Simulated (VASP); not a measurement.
# CdS (P6_3mc) in VASP: dielectric tensor with PBE

Aim: the dielectric tensor of CdS with PBE.

Everything below comes from runs of VASP 6.6.1. Logs are shortened: lines on timing, memory, paths and dates and some standing lists are left out, and cuts for length are marked.

## 1. The cell of the first run

It takes space group P6_3mc (No. 186, hexagonal). Conventional cell: a = 4.165 Å, b = 4.165 Å, c = 6.766 Å, α = 90.00°, β = 90.00°, γ = 120.00°. Within 3.4 Å of Cd (site symmetry 3m) lie 4 S at 2.54 to 2.55 Å. S (site symmetry 3m) has 4 Cd at 2.54 to 2.55 Å within 3.4 Å.

## 2. Dielectric tensor, PBE

INCAR

```
PREC = Accurate
ENCUT = 470
EDIFF = 1E-8
ISMEAR = 0
SIGMA = 0.01
LREAL = F
LASPH = T
NELM = 120
ALGO = Normal
ISIF = 2
LWAVE = F
LCHARG = F
GGA = PE
LEPSILON = T
GGA_COMPAT = F
```

KPOINTS

```
Automatic mesh
0
Gamma
  6 6 4
```

POSCAR

```
CdS
1.0
    4.1645590945      0.0000000000      0.0000000000
   -2.0822795473      3.6066139714      0.0000000000
    0.0000000000      0.0000000000      6.7662377200
Cd S
2 2
Direct
    0.6666666667      0.3333333333      0.5000478141
    0.3333333333      0.6666666667      0.0000478141
    0.6666666667      0.3333333333      0.8769521859
    0.3333333333      0.6666666667      0.3769521859
```

Potentials or basis: VASP PAW PBE potentials, release 64 (Cd_sv_GW, S).

Launch:

```
> cat potpaw_PBE.64/Cd_sv_GW/POTCAR potpaw_PBE.64/S/POTCAR > POTCAR
> mpirun -np 1 vasp_std > vasp.out
```

OUTCAR:

```text
PREC = Accurate
   ENCUT = 470
   EDIFF = 1E-8
   ISMEAR = 0
   LREAL = F
   LASPH = T
   NELM = 120
   ISIF = 2
   GGA = PE
   LEPSILON = T

 ion  position               nearest neighbor table
   1  0.667  0.333  0.500-   4 2.54   4 2.54   4 2.54   3 2.55
   2  0.333  0.667  0.000-   3 2.54   3 2.54   3 2.54   4 2.55
   3  0.667  0.333  0.877-   2 2.54   2 2.54   2 2.54   1 2.55
   4  0.333  0.667  0.377-   1 2.54   1 2.54   1 2.54   2 2.55

  LATTYP: Found a hexagonal cell.
 ALAT       =     4.1645590945
 C/A-ratio  =     1.6247188637

  Lattice vectors:

 A1 = (   4.1645590945,   0.0000000000,   0.0000000000)
 A2 = (  -2.0822795473,   3.6066139714,   0.0000000000)
 A3 = (   0.0000000000,   0.0000000000,   6.7662377200)

Analysis of symmetry for initial positions (statically):
=====================================================================
 Subroutine PRICEL returns:
 Original cell was already a primitive cell.

 Routine SETGRP: Setting up the symmetry group for a
 hexagonal supercell.

 Subroutine GETGRP returns: Found 12 space group operations
 (whereof  6 operations were pure point group operations)
 out of a pool of 24 trial point group operations.

The static configuration has the point symmetry C_3v.
 The point group associated with its full space group is C_6v.

Analysis of symmetry for dynamics (positions and initial velocities):
=====================================================================
 Subroutine PRICEL returns:
 Original cell was already a primitive cell.

 Routine SETGRP: Setting up the symmetry group for a
 hexagonal supercell.

 Subroutine GETGRP returns: Found 12 space group operations
 (whereof  6 operations were pure point group operations)
 out of a pool of 24 trial point group operations.

The dynamic configuration has the point symmetry C_3v.
 The point group associated with its full space group is C_6v.

 Subroutine INISYM returns: Found 12 space group operations
 (whereof  6 operations are pure point group operations),
 and found     1 'primitive' translations

----------------------------------------------------------------------------------------

                                     Primitive cell

  volume of cell :     101.6286

  direct lattice vectors                    reciprocal lattice vectors
     4.164559095  0.000000000  0.000000000     0.240121458  0.138634188  0.000000000
    -2.082279547  3.606613971  0.000000000     0.000000000  0.277268376  0.000000000
     0.000000000  0.000000000  6.766237720     0.000000000  0.000000000  0.147792620

  length of vectors
     4.164559095  4.164559095  6.766237720     0.277268376  0.277268376  0.147792620

  position of ions in fractional coordinates (direct lattice)
     0.666666667  0.333333333  0.500047814
     0.333333333  0.666666667  0.000047814
     0.666666667  0.333333333  0.876952186
     0.333333333  0.666666667  0.376952186

  ion indices of the primitive-cell ions
   primitive index   ion index
                 1           1
                 2           2
                 3           3
                 4           4

----------------------------------------------------------------------------------------

 KPOINTS: Automatic mesh

Automatic generation of k-mesh.
 Grid dimensions read from file:
 generate k-points for:    6    6    4

 Generating k-lattice:

  Cartesian coordinates                     Fractional coordinates (reciprocal lattice)
     0.040020243  0.023105698  0.000000000     0.166666667  0.000000000  0.000000000
     0.000000000  0.046211396  0.000000000     0.000000000  0.166666667  0.000000000
     0.000000000  0.000000000  0.036948155     0.000000000  0.000000000  0.250000000

  Length of vectors
     0.046211396  0.046211396  0.036948155

  Shift w.r.t. Gamma in fractional coordinates (k-lattice)
     0.000000000  0.000000000  0.000000000

 Subroutine IBZKPT returns following result:
 ===========================================

 Found     21 irreducible k-points:

 Following reciprocal coordinates:
            Coordinates               Weight
  0.000000  0.000000  0.000000      1.000000
  0.166667  0.000000  0.000000      6.000000
  0.333333  0.000000  0.000000      6.000000
  0.500000  0.000000  0.000000      3.000000
  0.166667  0.166667  0.000000      6.000000
  0.333333  0.166667  0.000000     12.000000
[... 13 lines left out ...]
  0.333333  0.166667  0.500000     12.000000
  0.333333  0.333333  0.500000      2.000000
   k-points           NKPTS =     21   k-points in BZ     NKDIM =     21   number of bands    NBANDS=     31
   number of dos      NEDOS =    301   number of ions     NIONS =      4
   total plane-waves  NPLWV =  43200
   dimension x,y,z NGX =    30 NGY =   30 NGZ =   48
   dimension x,y,z NGXF=    60 NGYF=   60 NGZF=   96
   ions per type =               2   2
   NGX,Y,Z   is equivalent  to a cutoff of  11.98, 11.98, 11.79 a.u.
   NGXF,Y,Z  is equivalent  to a cutoff of  23.95, 23.95, 23.59 a.u.
 SYSTEM =  unknown system
   PREC   = accura    normal or accurate (medium, high low for compatibility)
   ISTART =      0    job   : 0-new  1-cont  2-samecut
   ICHARG =      2    charge: 1-file 2-atom 10-const
   ISPIN  =      1    spin polarized calculation?
   LNONCOLLINEAR =      F non collinear calculations
   LSORBIT =      F    spin-orbit coupling
   LASPH  =      T    aspherical Exc in radial PAW
   ENCUT  =  470.0 eV  34.54 Ry    5.88 a.u.   7.36  7.36 11.96*2*pi/ulx,y,z
   NELM   =    120;   NELMIN=  2; NELMDL= -5     # of ELM steps
   EDIFF  = 0.1E-07   stopping-criterion for ELM
   LREAL  =      F    real-space projection
   EDIFFG = 0.1E-06   stopping-criterion for IOM
   NSW    =      0    number of steps for IOM
   IBRION =     -1    ionic relax: 0-MD 1-quasi-New 2-CG
   NFREE  =      0    steps in history (QN), initial steepest desc. (CG)
   ISIF   =      2    stress and relaxation
   ISYM   =      2    0-nonsym 1-usesym 2-fastsym
   POTIM  = 0.5000    time-step for ionic-motion
   TEBEG  =    0.0;   TEEND  =   0.0 temperature during run
   PSTRESS=    0.0 pullay stress
   NELECT =      52.0000    total number of electrons
   NUPDOWN=      -1.0000    fix difference up-down
   EMIN   =  10.00;   EMAX   =-10.00  energy-range for DOS
   EFERMI =   0.00;   METHOD = LEGACY
   ISMEAR =     0;   SIGMA  =   0.01  broadening in eV -4-tet -1-fermi 0-gaus
   EFERMI_NEDOS =   21; number of points for ismear=-14 and -15
   IALGO  =     38    algorithm
   IMIX   =      4    mixing-type and parameters
     AMIX     =   0.40;   BMIX     =  1.00
     AMIX_MAG =   1.60;   BMIX_MAG =  1.00
  volume/ion in A,a.u.               =      25.41       171.46
  Fermi-wavevector in a.u.,A,eV,Ry     =   1.309395  2.474397 23.327391  1.714515
  Thomas-Fermi vector in A             =   2.439997
   LORBIT       =      0    0 simple, 1 ext, 2 COOP (PROOUT), +10 PAW based schemes
   GGA     = PE    functional components
   LHFCALC =     F    Hartree Fock is set to
   AEXX    =    0.0000 exact exchange contribution
   IVDW    =     0    specifies the selected vdW correction
   LEPSILON=     T    determine dielectric tensor
   LRPA    =     F    only Hartree local field effects (RPA)
 non-spin polarized calculation
 Gauss-broadening in eV      SIGMA  =   0.01
  energy-cutoff  :      470.00
  volume of cell :      101.63
 maximum number of plane-waves:      2388
 NGX is ok and might be reduce to    30

--------------------------------------- Ionic step        1  -------------------------------------------

 number of electron      51.9999986 magnetization

 E-fermi :   2.8181     XC(G=0):  -9.1413

 val. band max:        2.6172766930   @ k =   0.0000   0.0000   0.0000
 cond. band min:       3.7856273286   @ k =   0.0000   0.0000   0.0000
 fundamental gap:      1.1683506356
 Fermi energy:         2.8181426421

 k-point     1 :       0.0000    0.0000    0.0000
  band No.  band energies     occupation
      1     -98.6473      2.00000
      2     -98.6464      2.00000
      3     -59.7234      2.00000
      4     -59.7234      2.00000
      5     -59.7224      2.00000
      6     -59.7221      2.00000
[... 703 lines left out ...]
     30       8.7374      0.00000
     31       9.0507      0.00000

  FORCE on cell =-STRESS in cart. coord.  units (eV):
  Direction    XX          YY          ZZ          XY          YZ          ZX
  --------------------------------------------------------------------------------------
  -------------------------------------------------------------------------------------
  Total        0.0135901      0.0135901      0.0527062     -0.0000000      0.0000000      0.0000000
  in kB        0.2142485      0.2142485      0.8309140     -0.0000000      0.0000000      0.0000000
  external PRESSURE =       0.4198036 kB  Pullay stress =       0.0000000 kB

 VOLUME and BASIS-vectors are now :
 -----------------------------------------------------------------------------
  energy-cutoff  :      470.00
  volume of cell :      101.63
      direct lattice vectors                 reciprocal lattice vectors
     4.164559095  0.000000000  0.000000000     0.240121458  0.138634188  0.000000000
    -2.082279547  3.606613971  0.000000000     0.000000000  0.277268376  0.000000000
     0.000000000  0.000000000  6.766237720     0.000000000  0.000000000  0.147792620

 POSITION                                       TOTAL-FORCE (eV/Angst)
 -----------------------------------------------------------------------------------
      2.08228      1.20220      3.38344        -0.000000     -0.000000      0.000961
     -0.00000      2.40441      0.00032        -0.000000      0.000000      0.000961
      2.08228      1.20220      5.93367         0.000000     -0.000000     -0.000961
     -0.00000      2.40441      2.55055        -0.000000      0.000000     -0.000961
 -----------------------------------------------------------------------------------
    total drift:                               -0.000002     -0.000001     -0.000277

  FREE ENERGIE OF THE ION-ELECTRON SYSTEM (eV)
  ---------------------------------------------------
  free  energy   TOTEN  =       -12.4187473131 eV

  energy  without entropy=      -12.4187473131  energy(sigma->0) =      -12.41874731

 HEAD OF MICROSCOPIC STATIC DIELECTRIC TENSOR (INDEPENDENT PARTICLE, excluding Hartree and local field effects)
 ------------------------------------------------------
           7.140099    -0.000000     0.000000
          -0.000000     7.140099     0.000000
           0.000000     0.000000     7.015029
 ------------------------------------------------------

 Free energy of the ion-electron system (eV)
  ---------------------------------------------------
  ---------------------------------------------------
  free energy    TOTEN  =        -1.75341437 eV

  energy without entropy =       -1.75341437

------------------------ aborting loop because EDIFF is reached ----------------------------------------

--------------------------------------- Ionic step        2  -------------------------------------------

------------------------ aborting loop because EDIFF is reached ----------------------------------------

--------------------------------------- Ionic step        3  -------------------------------------------

 Free energy of the ion-electron system (eV)
  ---------------------------------------------------
  ---------------------------------------------------
  free energy    TOTEN  =        -1.72288631 eV

  energy without entropy =       -1.72288631

------------------------ aborting loop because EDIFF is reached ----------------------------------------

 PIEZOELECTRIC TENSOR FIELD DIRECTION 3  (e Angst)
 -----------------------------------------------------------------------------
     2.02839 -0.00000  0.00000           ( -0.07034  0.00000  0.00000)
    -0.00000  2.02839  0.00000           (  0.00000 -0.07034  0.00000)
     0.00000  0.00000 -4.12809           (  0.00000  0.00000  0.14218)

 PIEZOELECTRIC TENSOR FIELD DIRECTION 3  (C/m^2)
 -----------------------------------------------------------------------------
     0.31978 -0.00000  0.00000
    -0.00000  0.31978  0.00000
     0.00000  0.00000 -0.65079

 MACROSCOPIC STATIC DIELECTRIC TENSOR (including local field effects in DFT)
 ------------------------------------------------------
           6.796354    -0.000000     0.000000
          -0.000000     6.796354    -0.000000
           0.000000     0.000000     6.695020
 ------------------------------------------------------

 PIEZOELECTRIC TENSOR (including local field effects)  for field in x, y, z        (e  Angst)
          XX          YY          ZZ          XY          YZ          ZX
  --------------------------------------------------------------------------------
  x    -0.00000    -0.00000     0.00000     0.00000    -0.00000     2.00451
  y     0.00000     0.00000    -0.00000    -0.00000     2.00455    -0.00000
  z     2.02839     2.02839    -4.12809    -0.00000     0.00000     0.00000

 PIEZOELECTRIC TENSOR (including local field effects)  for field in x, y, z        (C/m^2)
          XX          YY          ZZ          XY          YZ          ZX
  --------------------------------------------------------------------------------
  x    -0.00000    -0.00000     0.00000     0.00000    -0.00000     0.31601
  y     0.00000     0.00000    -0.00000    -0.00000     0.31602    -0.00000
  z     0.31978     0.31978    -0.65079    -0.00000     0.00000     0.00000

 BORN EFFECTIVE CHARGES (including local field effects) (in |e|, cummulative output)
 ---------------------------------------------------------------------------------
 ion    1
    1     2.22320    -0.00000    -0.00000
    2    -0.00000     2.22320    -0.00000
    3     0.00000    -0.00000     2.28408
 ion    2
    1     2.22320    -0.00000     0.00000
    2    -0.00000     2.22320     0.00000
    3    -0.00000     0.00000     2.28408
 ion    3
    1    -2.22320     0.00000     0.00000
    2     0.00000    -2.22320     0.00000
    3     0.00000     0.00000    -2.28408
 ion    4
    1    -2.22320     0.00000    -0.00000
    2     0.00000    -2.22320     0.00000
    3     0.00000     0.00000    -2.28408
```

Run time: 26 min. Hardware: 1 thread of Intel Xeon Platinum 8259CL at 2.50GHz (Skylake/Cascade Lake), shared host; peak memory 0.45 GiB.

Results:

| Item | Value |
| --- | --- |
| Band gap on the k mesh | 1.17 eV |
| Electronic dielectric tensor (diagonal) | 6.80, 6.80, 6.70 |
| Born charges (mean of the diagonal) | Cd +2.24; S -2.24 e |

Electronic dielectric tensor:
```
6.80 0.00 0.00
0.00 6.80 0.00
0.00 0.00 6.70
```

Born effective charge tensors (e):
atom 1, Cd
```
2.22 0.00 0.00
0.00 2.22 0.00
0.00 0.00 2.28
```
atom 2, Cd
```
2.22 0.00 0.00
0.00 2.22 0.00
0.00 0.00 2.28
```
atom 3, S
```
-2.22  0.00  0.00
 0.00 -2.22  0.00
 0.00  0.00 -2.28
```
atom 4, S
```
-2.22  0.00  0.00
 0.00 -2.22  0.00
 0.00  0.00 -2.28
```
